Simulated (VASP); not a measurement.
# AlP in VASP: further runs

AlP is run at these levels: PBE+D3(BJ); tasks: single point, relaxation of the atoms.

Program: VASP 6.6.1. These are calculated values, not measurements. Logs are shortened: lines on timing, memory, paths and dates and some standing lists are left out, and cuts for length are marked.

### 1 The cell of the first run

The cell holds a slab with vacuum, 4 atoms: a = 3.926 Å, b = 3.926 Å, c = 17.518 Å, α = 90.00°, β = 90.00°, γ = 120.00°.

### 2 Single point, PBE+D3(BJ)

File INCAR:

```
SYSTEM = AlP
PREC = Accurate
ENCUT = 400
EDIFF = 1E-6
ISMEAR = 0
SIGMA = 0.05
LREAL = .False.
LASPH = .True.
NELM = 120
ALGO = Normal
ISIF = 2
LWAVE = .False.
LCHARG = .False.
LDIPOL = .True.
IDIPOL = 3
DIPOL = 0.5 0.5 0.352
GGA = PE
IVDW = 12
NBANDS = 16
GGA_COMPAT = .False.
NELMDL = -8
```

File KPOINTS:

```
Automatic mesh
0
Gamma
  9 9 1
  0 0 0
```

File POSCAR:

```
AlP
1.0
    3.9263056458      0.0000000000      0.0000000000
   -1.9631528229      3.4002804323      0.0000000000
    0.0000000000      0.0000000000     17.5175017991
Al P
2 2
Direct
    0.3333333333      0.6666666667      0.2948928217
    1.0000000000      1.0000000000      0.4120668691
    0.6666666667      0.3333333333      0.2568859448
    1.3333333333      0.6666666667      0.4456170706
```

Potentials or basis: VASP PAW PBE potentials, release 64 (Al, P).

Started as:

```console
cat potpaw_PBE.64/Al/POTCAR potpaw_PBE.64/P/POTCAR > POTCAR
mpirun -np 1 vasp_std > vasp.out
```

OUTCAR:

```text
SYSTEM = AlP
   PREC = Accurate
   ENCUT = 400
   EDIFF = 1E-6
   ISMEAR = 0
   LREAL = .False.
   LASPH = .True.
   NELM = 120
   ISIF = 2
   GGA = PE
   IVDW = 12
   NELMDL = -8
 IVDW          = 12

 ion  position               nearest neighbor table
   1  0.333  0.667  0.295-   3 2.36   3 2.36   3 2.36   4 2.64   2 3.06   2 3.06   2 3.06
   2  0.000  0.000  0.412-   4 2.34   4 2.34   4 2.34   1 3.06   1 3.06   1 3.06
   3  0.667  0.333  0.257-   1 2.36   1 2.36   1 2.36
   4  0.333  0.667  0.446-   2 2.34   2 2.34   2 2.34   1 2.64

  LATTYP: Found a hexagonal cell.
 ALAT       =     3.9263056458
 C/A-ratio  =     4.4615736469

  Lattice vectors:

 A1 = (   3.9263056458,   0.0000000000,   0.0000000000)
 A2 = (  -1.9631528229,   3.4002804323,   0.0000000000)
 A3 = (   0.0000000000,   0.0000000000,  17.5175017991)

Analysis of symmetry for initial positions (statically):
=====================================================================
 Subroutine PRICEL returns:
 Original cell was already a primitive cell.

 Routine SETGRP: Setting up the symmetry group for a
 hexagonal supercell.

 Subroutine GETGRP returns: Found  6 space group operations
 (whereof  6 operations were pure point group operations)
 out of a pool of 24 trial point group operations.

The static configuration has the point symmetry C_3v.

Analysis of symmetry for dynamics (positions and initial velocities):
=====================================================================
 Subroutine PRICEL returns:
 Original cell was already a primitive cell.

 Routine SETGRP: Setting up the symmetry group for a
 hexagonal supercell.

 Subroutine GETGRP returns: Found  6 space group operations
 (whereof  6 operations were pure point group operations)
 out of a pool of 24 trial point group operations.

The dynamic configuration has the point symmetry C_3v.

 Subroutine INISYM returns: Found  6 space group operations
 (whereof  6 operations are pure point group operations),
 and found     1 'primitive' translations

----------------------------------------------------------------------------------------

                                     Primitive cell

  volume of cell :     233.8681

  direct lattice vectors                    reciprocal lattice vectors
     3.926305646  0.000000000  0.000000000     0.254692347  0.147046695  0.000000000
    -1.963152823  3.400280432  0.000000000     0.000000000  0.294093390  0.000000000
[... 84 lines left out ...]
   POTIM  = 0.5000    time-step for ionic-motion
   TEBEG  =    0.0;   TEEND  =   0.0 temperature during run
   PSTRESS=    0.0 pullay stress
   NELECT =      16.0000    total number of electrons
   NUPDOWN=      -1.0000    fix difference up-down
   EMIN   =  10.00;   EMAX   =-10.00  energy-range for DOS
   EFERMI =   0.00;   METHOD = LEGACY
   ISMEAR =     0;   SIGMA  =   0.05  broadening in eV -4-tet -1-fermi 0-gaus
   EFERMI_NEDOS =   21; number of points for ismear=-14 and -15
   IALGO  =     38    algorithm
   IMIX   =      4    mixing-type and parameters
     AMIX     =   0.40;   BMIX     =  1.00
     AMIX_MAG =   1.60;   BMIX_MAG =  1.00
  volume/ion in A,a.u.               =      58.47       394.55
  Fermi-wavevector in a.u.,A,eV,Ry     =   0.669563  1.265290  6.099682  0.448314
  Thomas-Fermi vector in A             =   1.744815
   LORBIT       =      0    0 simple, 1 ext, 2 COOP (PROOUT), +10 PAW based schemes
   GGA     = PE    functional components
   LHFCALC =     F    Hartree Fock is set to
   AEXX    =    0.0000 exact exchange contribution
   IVDW    =    12    specifies the selected vdW correction
   LEPSILON=     F    determine dielectric tensor
   LRPA    =     F    only Hartree local field effects (RPA)
 non-spin polarized calculation
 Gauss-broadening in eV      SIGMA  =   0.05
  energy-cutoff  :      400.00
  volume of cell :      233.87
 maximum number of plane-waves:      4281
 NGX is ok and might be reduce to    28
   NGX = 13   NGY = 13   NGZ = 57

 number of electron      15.9999998 magnetization

 dipolmoment           0.000000      0.000000     -0.066142 electrons x Angstroem

 Free energy of the ion-electron system (eV)
  ---------------------------------------------------
  ext. energy  EPLUGINS =         0.00000000
  ---------------------------------------------------
  free energy    TOTEN  =       -19.06623423 eV

  energy without entropy =      -19.06623423  energy(sigma->0) =      -19.06623423

 E-fermi :  -1.9117     XC(G=0):  -3.8955

 val. band max:       -2.1598107209   @ k =   0.2222   0.2222   0.0000
 cond. band min:      -1.3856708071   @ k =   0.4444  -0.0000   0.0000
 fundamental gap:      0.7741399138
 Fermi energy:        -1.9116678038

 k-point     1 :       0.0000    0.0000    0.0000
  band No.  band energies     occupation
      1     -13.6087      2.00000
      2     -12.1085      2.00000
      3      -6.2056      2.00000
      4      -3.4160      2.00000
      5      -3.4160      2.00000
      6      -2.5432      2.00000
[... 205 lines left out ...]
      3      -7.8386      2.00000
      4      -6.8827      2.00000
      5      -6.0361      2.00000
      6      -5.2202      2.00000
[... 8 lines left out ...]
     15       4.9317      0.00000
     16       5.3532      0.00000

------------------------ aborting loop because EDIFF is reached ----------------------------------------

 vacuum level on the upper side and lower side of the slab       (xc-potential included)        -0.460         0.340

 Edisp (eV)   -0.85194

 E8    (eV) :    -0.3723

  FORCE on cell =-STRESS in cart. coord.  units (eV):
  Direction    XX          YY          ZZ          XY          YZ          ZX
  --------------------------------------------------------------------------------------
  -------------------------------------------------------------------------------------
  Total      -2.30818    -2.30818    -0.02128     0.00000    -0.00000     0.00000
  in kB     -15.81280   -15.81280    -0.14582     0.00000    -0.00000     0.00000
  external pressure =      -10.59 kB  Pullay stress =        0.00 kB

 VOLUME and BASIS-vectors are now :
 -----------------------------------------------------------------------------
  energy-cutoff  :      400.00
  volume of cell :      233.87
      direct lattice vectors                 reciprocal lattice vectors
     3.926305646  0.000000000  0.000000000     0.254692347  0.147046695  0.000000000
    -1.963152823  3.400280432  0.000000000     0.000000000  0.294093390  0.000000000
     0.000000000  0.000000000 17.517501799     0.000000000  0.000000000  0.057085766

 POSITION                                       TOTAL-FORCE (eV/Angst)
 -----------------------------------------------------------------------------------
     -0.00000      2.26685      5.16579        -0.000000     -0.000000     -0.005478
      0.00000      0.00000      7.21838         0.000000     -0.000000      0.001747
      1.96315      1.13343      4.50000        -0.000000      0.000000      0.005339
     -0.00000      2.26685      7.80610        -0.000000      0.000000     -0.001609
 -----------------------------------------------------------------------------------
    total drift:                                0.000000     -0.000000     -0.000272

  FREE ENERGIE OF THE ION-ELECTRON SYSTEM (eV)
  ---------------------------------------------------
  free  energy   TOTEN  =       -19.9181762222 eV

  energy  without entropy=      -19.9181762222  energy(sigma->0) =      -19.91817622

 vacuum level on the upper side and lower side of the slab         3.187         4.064
```

stdout:

```text
POSCAR found type information on POSCAR AlP
 POSCAR found :  2 types and       4 ions
 scaLAPACK will be used
 LDA part: xc-table for (Slater+PW92), standard interpolation
 POSCAR, INCAR and KPOINTS ok, starting setup
 FFT: planning ... GRIDC
 FFT: planning ... GRID_SOFT
 FFT: planning ... GRID
 WAVECAR not read
 entering main loop
```

Wall time 62 s (1 thread of Intel Xeon (Emerald Rapids), shared host); peak memory 0.29 GiB.

Results:

```yaml
Free_energy: -19.9182 eV
Largest_force: 0.005 eV/Å
Band_gap_on_the_k_mesh: 0.77 eV (least direct gap 1.20 eV)
Dispersion_energy_per_atom: -0.213 eV
```

Forces on the atoms (eV/Å):
```
Al   0.000  0.000 -0.005
Al   0.000  0.000  0.002
P    0.000  0.000  0.005
P    0.000  0.000 -0.002
```

Levels at points of the mesh, in eV from the valence-band top:
```csv
k point,band 4,band 5,band 6,band 7,band 8,band 9,band 10,band 11,band 12,band 13
"(0.00, 0.00, 0.00)",-1.26,-1.26,-0.38,-0.23,-0.23,1.99,2.86,3.84,3.84,4.61
```

Caveat: semilocal functionals underestimate gaps, and a narrow one can read as zero.

### 3 Single point, PBE+D3(BJ) (layers slid over each other, then relaxed in part)

File INCAR:

```
SYSTEM = AlP
ALGO     = Normal         ! electronic algorithm
DIPOL    = 0.5 0.5 0.352
EDIFF    = 1E-6           ! SCF threshold, eV
ENCUT    = 400            ! plane-wave cutoff, eV
GGA      = PE             ! functional
GGA_COMPAT= .False.      
IDIPOL   = 3            
ISIF     = 2              ! what is computed and relaxed
ISMEAR   = 0              ! smearing method
IVDW     = 12             ! dispersion correction
LASPH    = .True.         ! aspherical terms in the spheres
LCHARG   = .True.         ! write CHGCAR
LDIPOL   = .True.       
LELF     = .True.         ! ELF
LREAL    = .False.        ! projectors in reciprocal space
LVACPOTAV= .True.       
LVHAR    = .True.       
LWAVE    = .False.        ! write WAVECAR
NBANDS   = 16             ! bands
NELM     = 120            ! most SCF steps
NELMDL   = -8           
PREC     = Accurate       ! precision mode
SIGMA    = 0.05           ! smearing width, eV
```

File KPOINTS:

```
k-points
0
Gamma
  9 9 1
  0 0 0
```

File POSCAR:

```
AlP
1.0
    3.9263056458      0.0000000000      0.0000000000
   -1.9631528229      3.4002804323      0.0000000000
    0.0000000000      0.0000000000     17.5175017991
Al P
2 2
Direct
    0.3333333333      0.6666666667      0.2947163103
    1.0000000000      1.0000000000      0.4122210662
    0.6666666667      0.3333333333      0.2568859448
    1.3333333333      0.6666666667      0.4456049785
```

Potentials or basis: VASP PAW PBE potentials, release 64 (Al, P).

Started as:

```console
cat potpaw_PBE.64/Al/POTCAR potpaw_PBE.64/P/POTCAR > POTCAR
mpirun -np 1 vasp_std > vasp.out
```

Run time: 65 s. Hardware: 1 thread of Intel Xeon (Emerald Rapids), shared host; peak memory 0.29 GiB.

Results (log left out):

```
Free energy                : -19.9182 eV
Largest force              : 0.006 eV/Å
Band gap on the k mesh     : 0.78 eV (least direct gap 1.20 eV)
Dispersion energy per atom : -0.213 eV
```

Forces in eV/Å, atoms in the order of the input:
```
Al   0.000  0.000  0.006
Al   0.000  0.000 -0.005
P    0.000  0.000 -0.001
P    0.000  0.000 -0.001
```

Levels at points of the mesh, in eV from the valence-band top:
```
           k point  band 5  band 6  band 7  band 8  band 9  band 10  band 11  band 12
(0.00, 0.00, 0.00)   -1.26   -0.38   -0.24   -0.24    1.99     2.86     3.84     3.84
```

Caveat: the cell differs from its parent crystal (layers slid over each other, then relaxed in part); semilocal functionals underestimate gaps, and a narrow one can read as zero.

### 4 Relaxation of the atoms, PBE+D3(BJ) (layers slid over each other)

File INCAR:

```
SYSTEM = AlP
PREC = Accurate
ENCUT = 450
EDIFF = 1E-7
ISMEAR = 0
SIGMA = 0.05
LREAL = .FALSE.
LASPH = .TRUE.
NELM = 120
ALGO = Normal
ISIF = 2
LWAVE = .FALSE.
LCHARG = .FALSE.
LDIPOL = .TRUE.
IDIPOL = 3
DIPOL = 0.5 0.5 0.358
GGA = PE
IVDW = 12
IBRION = 2
NSW = 40
EDIFFG = -0.003
GGA_COMPAT = .FALSE.
NELMIN = 4
NELMDL = -8
```

File KPOINTS:

```
Automatic mesh
0
G
  9 9 1
  0 0 0
```

File POSCAR:

```
AlP
1.0
    3.9263056458      0.0000000000      0.0000000000
   -1.9631528229      3.4002804323      0.0000000000
    0.0000000000      0.0000000000     17.5175017991
Al P
2 2
Selective dynamics
Direct
    0.3333333333      0.6666666667      0.2853194450  F F T
    0.6666666667      1.3333333333      0.4306827925  F F T
    0.6666666667      0.3333333333      0.2568859448  F F F
    1.0000000000      1.0000000000      0.4591713613  F F T
```

Started as:

```console
cat potpaw_PBE.64/Al/POTCAR potpaw_PBE.64/P/POTCAR > POTCAR
mpirun -np 1 vasp_std > vasp.out
```

Run time: 9.9 min. Hardware: 1 thread of Oxide Virtual Turin-like, shared host; peak memory 0.27 GiB.

Results (log left out):

```yaml
Free_energy: -19.9187 eV
Energy_gained_by_relaxing: 31.5 meV/atom
Ionic_steps: 20
Band_gap_on_the_k_mesh: 0.77 eV (least direct gap 1.19 eV)
Dispersion_energy_per_atom: -0.213 eV
```

Step by step:
| step | energy change (eV) | largest force on free atoms (eV/Å) | pressure (GPa) |
| --- | --- | --- | --- |
| 1 | 0.0000 | 0.4426 | -1.13 |
| 2 | -0.0099 | 0.4103 | -1.18 |
| 3 | -0.0346 | 0.2863 | -1.34 |
| 4 | -0.0524 | 0.5776 | -1.64 |
| 5 | -0.0606 | 0.5737 | -1.64 |
| 6 | -0.0806 | 0.5589 | -1.65 |
| 7 | -0.0894 | 0.5101 | -1.56 |
| 8 | -0.0921 | 0.5312 | -1.61 |
| 9 | -0.1101 | 0.2844 | -1.47 |
| 10 | -0.1164 | 0.1714 | -1.33 |
| 11 | -0.1192 | 0.1323 | -1.29 |
| 12 | -0.1242 | 0.0573 | -1.16 |
| 13 | -0.1206 | 0.1606 | -0.92 |
| 14 | -0.1249 | 0.0398 | -1.09 |
| 15 | -0.1250 | 0.0410 | -1.09 |
| 16 | -0.1254 | 0.0279 | -1.08 |
| 17 | -0.1259 | 0.0082 | -1.05 |
| 18 | -0.1259 | 0.0064 | -1.05 |
| 19 | -0.1259 | 0.0060 | -1.05 |
| 20 | -0.1259 | 0.0014 | -1.05 |

Final structure:
```
Al P
1.0
     3.92631    0.00000    0.00000
    -1.96315    3.40028    0.00000
     0.00000    0.00000   17.51750
Al P
2 2
Direct
  0.33333 0.66667 0.29033
  0.66667 0.33333 0.40763
  0.66667 0.33333 0.25689
  0.00000 0.00000 0.44552
```

Levels at points of the mesh, in eV from the valence-band top:
```tsv
k point	band 5	band 6	band 7	band 8	band 9	band 10	band 11	band 12
(0.00, 0.00, 0.00)	-1.26	-0.38	-0.24	-0.24	1.99	2.86	3.84	3.84
```

Caveat: the cell differs from its parent crystal (layers slid over each other); semilocal functionals underestimate gaps, and a narrow one can read as zero.

[end of part 1 of 2]
